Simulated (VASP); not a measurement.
A run of VASP 6.6.1 is set up as follows.

File POSCAR:

```
InSb
1.0
   -0.0364404643      3.2758676834      3.2758676834
    3.2758676834     -0.0364404643      3.2758676834
    3.2758676834      3.2758676834     -0.0364404643
In Sb
1 1
Direct
   -0.0009524052     -0.0009524052     -0.0009524052
    0.2509524052      0.2509524052      0.2509524052
```

Contents of INCAR.step1:

```
PREC     = Accurate       # precision mode
ENCUT    = 520            # plane-wave cutoff, eV
EDIFF    = 1E-5           # SCF threshold, eV
ISMEAR   = -1             # smearing method
SIGMA    = 0.02           # smearing width, eV
LREAL    = False          # projectors in reciprocal space
LASPH    = True           # aspherical terms in the spheres
NELM     = 100            # most SCF steps
ALGO     = Normal         # electronic algorithm
ISIF     = 2              # what is computed and relaxed
LWAVE    = True           # write WAVECAR
LCHARG   = False          # write CHGCAR
GGA      = PE             # functional
NBANDS   = 16             # bands
```

The input INCAR.step2:

```
PREC     = Accurate       # precision mode
ENCUT    = 520            # plane-wave cutoff, eV
EDIFF    = 1E-7           # SCF threshold, eV
ISMEAR   = -1             # smearing method
SIGMA    = 0.02           # smearing width, eV
LREAL    = False          # projectors in reciprocal space
LASPH    = True           # aspherical terms in the spheres
NELM     = 100            # most SCF steps
ALGO     = Normal         # electronic algorithm
ISIF     = 2              # what is computed and relaxed
LWAVE    = False          # write WAVECAR
LCHARG   = False          # write CHGCAR
GGA      = PE             # functional
LHFCALC  = True           # exact exchange
HFSCREEN = 0.2079         # screening, 1/A
PRECFOCK = Normal       
ISTART   = 1            
NBANDS   = 16             # bands
```

File KPOINTS:

```
regular mesh
0
Gamma
  4 4 4
```

Potentials or basis: VASP PAW PBE potentials, release 64 (In_d, Sb).

Run with:

```sh
$ cat potpaw_PBE.64/In_d/POTCAR potpaw_PBE.64/Sb/POTCAR > POTCAR
$ cp INCAR.step1 INCAR
$ mpirun -np 1 vasp_std > vasp.out
$ cp INCAR.step2 INCAR
$ mpirun -np 1 vasp_std > vasp.out
```

Question: What does it give for the pressure?

Answer: -1.1 GPa.

Question: What does it give for the band gap on the k mesh?

Answer: 0.18 eV.

Question: Predict the largest force.

Answer: 0.019 eV/Å.

Stress tensor (GPa, compression positive):
```
-1.06  0.24  0.24
 0.24 -1.06  0.24
 0.24  0.24 -1.06
```

Caveat: the cell differs from its parent crystal (epitaxial 111 strain +1.0%); the PAW data sets were made with another functional, which shifts forces and pressure a little; spin-orbit coupling is left out, which moves the levels of the heavy elements.

Cost: the HSE06 single point behind this (2 atoms in its input) took 42 min of wall time on one MPI rank of Intel Xeon 8259CL. The host was shared, so the time is rough.
